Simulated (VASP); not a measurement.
Set up this calculation in VASP 6.6.1, as the native input.

```
Task                   : single point
Functional             : PBEsol
Potentials or basis    : VASP PAW PBE potentials, release 64 (Mg, Mo_sv)
Cutoff                 : 520 eV
k mesh                 : 4 × 4 × 4
Occupations            : fermi-dirac, width 0.03 eV
Spin                   : no spin polarisation
Dipole correction      : no
Further INCAR settings : ALGO = Normal; EDIFF = 1e-06; NBANDS = 15
```

The structure of MgMo (L11 type) lies in POSCAR:

```
MgMo
1.0
    1.4078522622     -0.8128238825      4.8762299416
    0.0000000000      1.6256477651      4.8762299416
   -1.4078522622     -0.8128238825      4.8762299416
Mg Mo
1 1
Direct
    0.0000000000      0.0000000000      0.0000000000
    0.5000000000      0.5000000000      0.5000000000
```

These files were run (other wordings do the same):

INCAR

```
SYSTEM = MgMo
ALGO = Normal ; EDIFF = 1E-6
ENCUT = 520 ; GGA = PS
ISIF = 2 ; ISMEAR = -1
LASPH = .True. ; LCHARG = .False.
LREAL = .False. ; LWAVE = .False.
NBANDS = 15 ; NELM = 80
PREC = Accurate ; SIGMA = 0.03
```

KPOINTS

```
k-points
0
Gamma
  4 4 4
  0 0 0
```

Potentials or basis: VASP PAW PBE potentials, release 64 (Mg, Mo_sv).

The run is started by

```sh
$ cat potpaw_PBE.64/Mg/POTCAR potpaw_PBE.64/Mo_sv/POTCAR > POTCAR
$ mpirun -np 1 vasp_std > vasp.out
```

Results of the run:

```json
{"Pressure": "1.6 GPa", "Band gap on the k mesh": "zero (bands 8 and 9 overlap by 1.28 eV)"}
```

Caveat: the k points lie up to 0.65 Å⁻¹ apart, too coarse for converged energies and pressures of a metal; the PAW data sets were made with another functional, which shifts forces and pressure a little.

Wall time 9.7 s on 1 thread of Intel(R) Xeon(R) 6975P-C (Granite Rapids) (shared host), peak memory 0.23 GiB.
